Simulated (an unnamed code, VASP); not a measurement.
**One calculation of TiAl3, two programs**

```
Ti Al
1.0
     0.00000   -3.94834    0.00000
     0.00000    0.00000   -3.94834
    11.84503   -0.78967    0.00000
Ti Al
3 9
Direct
  0.95000 0.00000 0.24998
  0.88334 0.00000 0.58332
  0.81667 0.00000 0.91665
  0.48334 0.00000 0.08332
  0.41667 0.00000 0.41665
  0.35000 0.00000 0.74998
  0.98334 0.50000 0.08332
  0.91667 0.50000 0.41665
  0.85000 0.50000 0.74998
  0.31667 0.50000 0.91665
  0.45000 0.50000 0.24998
  0.38334 0.50000 0.58332
```

Alike in both runs: task single point; functional PBEsol; k mesh 12 × 12 × 4; occupations gaussian, width 0.15 eV; no spin polarisation.

|  | VASP | unnamed code |
| --- | --- | --- |
| version | VASP 6.6.1 | unnamed code |
| potentials or method | VASP PAW PBE potentials, release 64 (Ti_sv, Al) | scalar-relativistic, plane waves, PAW |
| plane-wave cutoff (eV) | 500 | 420 |
| valence electrons in the cell | 63 | 63 |

VASP gave:

| Item | Value |
| --- | --- |
| gap on the k mesh at the Fermi level (eV) | none |
| pressure (GPa) | 3.1 |
| traceless stress, the component that is largest in VASP (GPa) | 5.99 |
| rms of the force components (eV/Å) | 0.914 |

**Question.** Which values does the unnamed code return?

**Answer.** gap on the k mesh at the Fermi level (eV): none; pressure (GPa): 3.0; traceless stress, the component that is largest in VASP (GPa): 5.97; rms of the force components (eV/Å): 0.911.

VASP's potentials were made for PBE, not for PBEsol. Atom by atom the forces differ by 0.003 eV/Å (rms over components). A gap of «none» marks a metal or a gap that the smearing closes.

Cost of the runs:

|  | VASP | unnamed code |
| --- | --- | --- |
| wall time | not given | 76 s |
| run on | 1 core | 2 threads |
| processor | Intel Xeon 6975P-C (Granite Rapids) | Arm Neoverse V1 |
| launch command | `mpirun -np 1 vasp_std > vasp.out` | `dft run input.yaml --threads 2 --pin off --max-ram 5120MiB --backend cpu --events-out ev --progress --plain --runs-dir out` |

Each run was timed once on a shared host, so it is rough. A run may also have computed things that aren't shown. The unnamed code was a development build. These times show the scale of the cost.
